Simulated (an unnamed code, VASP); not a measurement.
**Two plane-wave programs on PbO2**

File INCAR:

```
SYSTEM = PbO2
PREC = Accurate
ENCUT = 600
EDIFF = 1E-6
ISMEAR = 0
SIGMA = 0.02
LREAL = .FALSE.
LASPH = .TRUE.
NELM = 100
ALGO = Normal
ISIF = 3
LWAVE = .FALSE.
LCHARG = .FALSE.
GGA = PS
IBRION = 2
NSW = 80
EDIFFG = -0.01
```

The input KPOINTS:

```
Automatic mesh
0
G
  12 12 6
  0 0 0
```

The input POSCAR:

```
PbO2
1.0
    3.3711887778      0.0000000000      0.0000000000
   -1.6855943889      2.9195351225      0.0000000000
    0.0000000000      0.0000000000      4.8272507637
Pb O
1 2
Direct
    0.0000000000      0.0000000000      0.0000000000
    0.6666666667      0.3333333333      0.7818968709
    0.3333333333      0.6666666667      0.2181031291
```

Input for the unnamed code:

```yaml
crystal:
  lattice:
    - [3.3711887778, 0.0, 0.0]
    - [-1.6855943889, 2.9195351225, 0.0]
    - [0.0, 0.0, 4.8272507637]
  atoms:
    - { symbol: Pb, position: [0.0, 0.0, 0.0] }
    - { symbol: O, position: [0.6666666667, 0.3333333333, 0.7818968709] }
    - { symbol: O, position: [0.3333333333, 0.6666666667, 0.2181031291] }
basis:
  ecutwfc: 420
kpoints:
  mp_grid: { grid: [12, 12, 6] }
hamiltonian:
  xc: pbesol
scf:
  occupations: { method: gaussian, width: 0.02 }
output:
  forces: true
  stress: true
  eigenvalues: true
relax:
  adjacent_minimum: "off"
  f_tol: 0.01
  max_steps: 60
  cell: { stress_tol: 0.1 }
```

Alike in both runs: task relaxation of cell and atoms; functional PBEsol; k mesh 12 × 12 × 6; occupations gaussian, width 0.02 eV; no spin polarisation.

|  | VASP | unnamed code |
| --- | --- | --- |
| version | VASP 6.6.1 | unnamed code |
| potentials or method | VASP PAW PBE potentials, release 64 (Pb_d, O) | scalar-relativistic, plane waves, PAW |
| plane-wave cutoff (eV) | 600 | 420 |
| valence electrons in the cell | 26 | 26 |

|  | VASP | unnamed code | unnamed code less VASP |
| --- | --- | --- | --- |
| gap on the k mesh at the Fermi level, each at its own relaxed structure (eV) | 0.53 | 0.71 | +0.186 |
| relaxed volume (Å³/atom) | 15.36 | 15.84 | +0.474 |
| relaxed length of the cell vector where the two differ most in proportion (Å) | 4.666 | 4.827 | +0.1613 |

VASP's potentials were made for PBE, not for PBEsol.

Spin-orbit coupling is off throughout.

Time and hardware:

|  | unnamed code | VASP |
| --- | --- | --- |
| wall time | 23 s | not given |
| run on | 1 thread | 1 core |
| processor | Intel Xeon at 2.5 GHz (Skylake/Cascade Lake) | AMD EPYC 7R32 (Zen 2) |
| launch command | `dft run input.yaml --threads 1 --pin off --max-ram 2560MiB --backend cpu --events-out ev --progress --plain --runs-dir out` | `mpirun -np 1 vasp_std > vasp.out` |

Each time is that of a single run on a host shared with other jobs, which can slow it. The unnamed code's time covers its whole relaxation, of 2 steps. The unnamed code was a development build. These times show the scale of the cost.
